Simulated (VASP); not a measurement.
# AlNi (Pm-3m) in VASP: single point with LDA

Aim: the single point of AlNi with LDA.

Program: VASP 6.6.1. These are calculated values, not measurements. Logs are shortened: lines on timing, memory, paths and dates and some standing lists are left out, and cuts for length are marked.

## 1. The cell of the first run

The structure is cubic, space group Pm-3m (No. 221). The conventional cell has a = 2.832 Å, b = 2.832 Å, c = 2.832 Å, α = 90.00°, β = 90.00°, γ = 90.00°. Within 3.2 Å of Ni (site symmetry m-3m) lie 8 Al at 2.45 Å and 6 Ni at 2.83 Å. Al (site symmetry m-3m) has 8 Ni at 2.45 Å and 6 Al at 2.83 Å within 3.2 Å.

## 2. Single point, LDA

POSCAR reads:

```
AlNi
1.0
    2.8323626128      0.0000000000      0.0000000000
    0.0000000000      2.8323626128      0.0000000000
    0.0000000000      0.0000000000      2.8323626128
Ni Al
1 1
Direct
    0.0000000000      0.0000000000      0.0000000000
    0.5000000000      0.5000000000      0.5000000000
```

INCAR.step1 reads:

```
ALGO     = Normal         # electronic algorithm
EDIFF    = 1E-6           # SCF threshold, eV
ENCUT    = 520            # plane-wave cutoff, eV
GGA      = CA             # functional
GGA_COMPAT= False        
ISIF     = 2              # what is computed and relaxed
ISMEAR   = 0              # smearing method
LASPH    = True           # aspherical terms in the spheres
LCHARG   = True           # write CHGCAR
LMAXMIX  = 4              # l up to which the mixer works
LORBIT   = 11             # projections on sites
LREAL    = False          # projectors in reciprocal space
LWAVE    = False          # write WAVECAR
NBANDS   = 14             # bands
NEDOS    = 2001           # points of the DOS
NELM     = 120            # most SCF steps
PREC     = Accurate       # precision mode
SIGMA    = 0.1            # smearing width, eV
```

KPOINTS.step1 reads:

```
k-points
0
Gamma
  14 14 14
```

INCAR.step2 reads:

```
ALGO     = Normal         # electronic algorithm
EDIFF    = 1E-6           # SCF threshold, eV
ENCUT    = 520            # plane-wave cutoff, eV
GGA      = CA             # functional
GGA_COMPAT= False        
ICHARG   = 11             # starting density
ISIF     = 2              # what is computed and relaxed
ISMEAR   = -5             # smearing method
LASPH    = True           # aspherical terms in the spheres
LCHARG   = False          # write CHGCAR
LMAXMIX  = 4              # l up to which the mixer works
LORBIT   = 11             # projections on sites
LREAL    = False          # projectors in reciprocal space
LWAVE    = False          # write WAVECAR
NBANDS   = 14             # bands
NEDOS    = 2001           # points of the DOS
NELM     = 120            # most SCF steps
PREC     = Accurate       # precision mode
SIGMA    = 0.1            # smearing width, eV
```

KPOINTS.step2 reads:

```
k-points
0
Gamma
  21 21 21
```

Potentials or basis: VASP PAW LDA potentials, release 64 (Ni, Al).

On the command line:

```console
$ cat potpaw_LDA.64/Ni/POTCAR potpaw_LDA.64/Al/POTCAR > POTCAR
$ cp INCAR.step1 INCAR
$ cp KPOINTS.step1 KPOINTS
$ mpirun -np 1 vasp_std > vasp.out
$ cp INCAR.step2 INCAR
$ cp KPOINTS.step2 KPOINTS
$ mpirun -np 1 vasp_std > vasp.out
```

OUTCAR:

```text
EDIFF = 1E-6
   ENCUT = 520
   GGA = CA
   ICHARG = 11
   ISIF = 2
   ISMEAR = -5
   LASPH = True
   LORBIT = 11
   LREAL = False
   NELM = 120
   PREC = Accurate

 ion  position               nearest neighbor table
   1  0.000  0.000  0.000-   2 2.45   2 2.45   2 2.45   2 2.45   2 2.45   2 2.45   2 2.45   2 2.45

   2  0.500  0.500  0.500-   1 2.45   1 2.45   1 2.45   1 2.45   1 2.45   1 2.45   1 2.45   1 2.45

  LATTYP: Found a simple cubic cell.
 ALAT       =     2.8323626128

  Lattice vectors:

 A1 = (   2.8323626128,   0.0000000000,   0.0000000000)
 A2 = (   0.0000000000,   2.8323626128,   0.0000000000)
 A3 = (   0.0000000000,   0.0000000000,   2.8323626128)

Analysis of symmetry for initial positions (statically):
=====================================================================
 Subroutine PRICEL returns:
 Original cell was already a primitive cell.

 Routine SETGRP: Setting up the symmetry group for a
 simple cubic supercell.

 Subroutine GETGRP returns: Found 48 space group operations
 (whereof 48 operations were pure point group operations)
 out of a pool of 48 trial point group operations.

The static configuration has the point symmetry O_h .

Analysis of symmetry for dynamics (positions and initial velocities):
=====================================================================
 Subroutine PRICEL returns:
 Original cell was already a primitive cell.

 Routine SETGRP: Setting up the symmetry group for a
 simple cubic supercell.

 Subroutine GETGRP returns: Found 48 space group operations
 (whereof 48 operations were pure point group operations)
 out of a pool of 48 trial point group operations.

The dynamic configuration has the point symmetry O_h .

 Subroutine INISYM returns: Found 48 space group operations
 (whereof 48 operations are pure point group operations),
 and found     1 'primitive' translations

----------------------------------------------------------------------------------------

                                     Primitive cell

  volume of cell :      22.7220

  direct lattice vectors                    reciprocal lattice vectors
     2.832362613  0.000000000  0.000000000     0.353062138  0.000000000  0.000000000
     0.000000000  2.832362613  0.000000000     0.000000000  0.353062138  0.000000000
     0.000000000  0.000000000  2.832362613     0.000000000  0.000000000  0.353062138

  length of vectors
     2.832362613  2.832362613  2.832362613     0.353062138  0.353062138  0.353062138

  position of ions in fractional coordinates (direct lattice)
     0.000000000  0.000000000  0.000000000
     0.500000000  0.500000000  0.500000000

  ion indices of the primitive-cell ions
   primitive index   ion index
                 1           1
                 2           2

----------------------------------------------------------------------------------------

 KPOINTS: k-points

Automatic generation of k-mesh.
 Grid dimensions read from file:
 generate k-points for:   21   21   21

 Generating k-lattice:

  Cartesian coordinates                     Fractional coordinates (reciprocal lattice)
     0.016812483  0.000000000  0.000000000     0.047619048  0.000000000  0.000000000
     0.000000000  0.016812483  0.000000000     0.000000000  0.047619048  0.000000000
     0.000000000  0.000000000  0.016812483     0.000000000  0.000000000  0.047619048

  Length of vectors
     0.016812483  0.016812483  0.016812483

  Shift w.r.t. Gamma in fractional coordinates (k-lattice)
     0.000000000  0.000000000  0.000000000

 TETIRR: Found   4601 inequivalent tetrahedra from    55566

 Subroutine IBZKPT returns following result:
 ===========================================

 Found    286 irreducible k-points:

 Following reciprocal coordinates:
            Coordinates               Weight
  0.000000  0.000000  0.000000      1.000000
  0.047619  0.000000  0.000000      6.000000
  0.095238  0.000000  0.000000      6.000000
  0.142857  0.000000  0.000000      6.000000
  0.190476  0.000000  0.000000      6.000000
  0.238095  0.000000  0.000000      6.000000
[... 16 lines left out ...]
  0.142857  0.095238  0.000000     24.000000
  0.190476  0.095238  0.000000     24.000000
 [... further k-points ...]
   k-points           NKPTS =    286   k-points in BZ     NKDIM =    286   number of bands    NBANDS=     14
   number of dos      NEDOS =   2001   number of ions     NIONS =      2
   total plane-waves  NPLWV =  13824
   dimension x,y,z NGX =    24 NGY =   24 NGZ =   24
   dimension x,y,z NGXF=    48 NGYF=   48 NGZF=   48
   ions per type =               1   1
   NGX,Y,Z   is equivalent  to a cutoff of  14.09, 14.09, 14.09 a.u.
   NGXF,Y,Z  is equivalent  to a cutoff of  28.17, 28.17, 28.17 a.u.
 SYSTEM =  unknown system
   PREC   = accura    normal or accurate (medium, high low for compatibility)
   ISTART =      0    job   : 0-new  1-cont  2-samecut
   ICHARG =     11    charge: 1-file 2-atom 10-const
   ISPIN  =      1    spin polarized calculation?
   LNONCOLLINEAR =      F non collinear calculations
   LSORBIT =      F    spin-orbit coupling
   LASPH  =      T    aspherical Exc in radial PAW
   ENCUT  =  520.0 eV  38.22 Ry    6.18 a.u.   5.27  5.27  5.27*2*pi/ulx,y,z
   NELM   =    120;   NELMIN=  2; NELMDL=  0     # of ELM steps
   EDIFF  = 0.1E-05   stopping-criterion for ELM
   LREAL  =      F    real-space projection
   EDIFFG = 0.1E-04   stopping-criterion for IOM
   NSW    =      0    number of steps for IOM
   IBRION =     -1    ionic relax: 0-MD 1-quasi-New 2-CG
   NFREE  =      0    steps in history (QN), initial steepest desc. (CG)
   ISIF   =      2    stress and relaxation
   ISYM   =      2    0-nonsym 1-usesym 2-fastsym
   POTIM  = 0.5000    time-step for ionic-motion
   TEBEG  =    0.0;   TEEND  =   0.0 temperature during run
   PSTRESS=    0.0 pullay stress
   NELECT =      13.0000    total number of electrons
   NUPDOWN=      -1.0000    fix difference up-down
   EMIN   =  10.00;   EMAX   =-10.00  energy-range for DOS
   EFERMI =   0.00;   METHOD = LEGACY
   ISMEAR =    -5;   SIGMA  =   0.10  broadening in eV -4-tet -1-fermi 0-gaus
   EFERMI_NEDOS =   21; number of points for ismear=-14 and -15
   IALGO  =     38    algorithm
   IMIX   =      4    mixing-type and parameters
     AMIX     =   0.40;   BMIX     =  1.00
     AMIX_MAG =   1.60;   BMIX_MAG =  1.00
  volume/ion in A,a.u.               =      11.36        76.67
  Fermi-wavevector in a.u.,A,eV,Ry     =   1.359066  2.568262 25.130769  1.847059
  Thomas-Fermi vector in A             =   2.485845
   LORBIT       =     11    0 simple, 1 ext, 2 COOP (PROOUT), +10 PAW based schemes
   GGA     = CA    functional components
   LHFCALC =     F    Hartree Fock is set to
   AEXX    =    0.0000 exact exchange contribution
   IVDW    =     0    specifies the selected vdW correction
   LEPSILON=     F    determine dielectric tensor
   LRPA    =     F    only Hartree local field effects (RPA)
 non-spin polarized calculation
 Fermi weights with tetrahedron method with Bloechl corrections
  energy-cutoff  :      520.00
  volume of cell :       22.72
 maximum number of plane-waves:       627
 NGX is ok and might be reduce to    24

 number of electron      12.9999994 magnetization

 Free energy of the ion-electron system (eV)
  ---------------------------------------------------
  ext. energy  EPLUGINS =         0.00000000
  ---------------------------------------------------
  free energy    TOTEN  =       -12.19634080 eV

  energy without entropy =      -12.19634080  energy(sigma->0) =      -12.19634080

 E-fermi :  10.4478     XC(G=0): -12.5510

 val. band max:       10.4507755885   @ k =   0.3810   0.3333   0.1429
 cond. band min:      10.4130837698   @ k =   0.4762   0.3333   0.3333
 fundamental gap:     -0.0376918187
 Fermi energy:        10.4478109718

 k-point     1 :       0.0000    0.0000    0.0000
  band No.  band energies     occupation
      1      -1.0193      2.00000
      2       6.9425      2.00000
      3       6.9425      2.00000
      4       8.7681      2.00000
      5       8.7681      2.00000
      6       8.7681      2.00000
      7      16.1292      0.00000
      8      16.1292      0.00000
      9      16.1292      0.00000
     10      18.8288      0.00000
     11      18.8288      0.00000
     12      24.9380      0.00000
     13      31.8427      0.00000
     14      31.8427      0.00000

 k-point     2 :       0.0476    0.0000    0.0000
  band No.  band energies     occupation
      1      -0.9760      2.00000
      2       6.9408      2.00000
      3       6.9530      2.00000
      4       8.7483      2.00000
      5       8.7483      2.00000
      6       8.7702      2.00000
      7      15.6180      0.00000
      8      16.1866      0.00000
      9      16.1866      0.00000
     10      18.8294      0.00000
     11      19.3016      0.00000
     12      25.0816      0.00000
     13      31.2983      0.00000
     14      31.3054      0.00000

 k-point     3 :       0.0952    0.0000    0.0000
  band No.  band energies     occupation
      1      -0.8464      2.00000
      2       6.9314      2.00000
      3       6.9839      2.00000
      4       8.6919      2.00000
      5       8.6919      2.00000
      6       8.7764      2.00000
      7      14.6023      0.00000
      8      16.3561      0.00000
      9      16.3561      0.00000
     10      18.8313      0.00000
     11      20.1888      0.00000
     12      25.5281      0.00000
     13      30.2198      0.00000
     14      30.2198      0.00000
[... 324 lines left out ...]
 k-point    23 :       0.1429    0.0952    0.0000
  band No.  band energies     occupation
      1      -0.4606      2.00000
      2       6.9425      2.00000
      3       7.0354      2.00000
      4       8.5139      2.00000
      5       8.6114      2.00000
      6       8.7176      2.00000
      7      13.6238      0.00000
      8      15.1301      0.00000
      9      16.8527      0.00000
     10      19.6757      0.00000
     11      21.8208      0.00000
     12      26.6889      0.00000
     13      27.3559      0.00000
     14      29.1272      0.00000

 k-point    24 :       0.1905    0.0952    0.0000
  band No.  band energies     occupation
      1      -0.1636      2.00000
      2       6.8724      2.00000
      3       7.0984      2.00000
      4       8.4035      2.00000
      5       8.5100      2.00000
      6       8.7295      2.00000
      7      12.5952      0.00000
      8      15.4154      0.00000
      9      17.2193      0.00000
     10      19.7541      0.00000
     11      22.6194      0.00000
     12      26.2027      0.00000
     13      27.6774      0.00000
     14      27.9547      0.00000

 [... further k-points ...]

------------------------ aborting loop because EDIFF is reached ----------------------------------------

  FORCE on cell =-STRESS in cart. coord.  units (eV):
  Direction    XX          YY          ZZ          XY          YZ          ZX
  --------------------------------------------------------------------------------------
  -------------------------------------------------------------------------------------
  Total        0.1067854      0.1067854      0.1067854     -0.0000000     -0.0000000      0.0000000
  in kB        7.5296691      7.5296691      7.5296691     -0.0000000     -0.0000000      0.0000000
  external PRESSURE =       7.5296691 kB  Pullay stress =       0.0000000 kB

 VOLUME and BASIS-vectors are now :
 -----------------------------------------------------------------------------
  energy-cutoff  :      520.00
  volume of cell :       22.72
      direct lattice vectors                 reciprocal lattice vectors
     2.832362613  0.000000000  0.000000000     0.353062138  0.000000000  0.000000000
     0.000000000  2.832362613  0.000000000     0.000000000  0.353062138  0.000000000
     0.000000000  0.000000000  2.832362613     0.000000000  0.000000000  0.353062138

 POSITION                                       TOTAL-FORCE (eV/Angst)
 -----------------------------------------------------------------------------------
      0.00000      0.00000      0.00000         0.000000      0.000000      0.000000
      1.41618      1.41618      1.41618         0.000000      0.000000      0.000000
 -----------------------------------------------------------------------------------
    total drift:                                0.000000      0.000000      0.000000

  FREE ENERGIE OF THE ION-ELECTRON SYSTEM (eV)
  ---------------------------------------------------
  free  energy   TOTEN  =       -12.1963407994 eV

  energy  without entropy=      -12.1963407994  energy(sigma->0) =      -12.19634080

 total charge

# of ion       s       p       d       tot
------------------------------------------
    1        0.502   0.561   8.521   9.584
    2        0.394   0.441   0.000   0.835
--------------------------------------------------
tot          0.896   1.002   8.521  10.419
```

It took 86 s on 1 thread of Intel Xeon (Emerald Rapids), shared host; peak memory 0.21 GiB.

Results:

| Property | Result |
| --- | --- |
| Valence electrons inside the program's atomic spheres | Ni 9.58; Al 0.83 |

Levels at points of the mesh, in eV from the Fermi level:
| k point | band 3 | band 4 | band 5 | band 6 | band 7 | band 8 | band 9 | band 10 |
| --- | --- | --- | --- | --- | --- | --- | --- | --- |
| (0.00, 0.00, 0.00) | -3.51 | -1.68 | -1.68 | -1.68 | 5.68 | 5.68 | 5.68 | 8.38 |
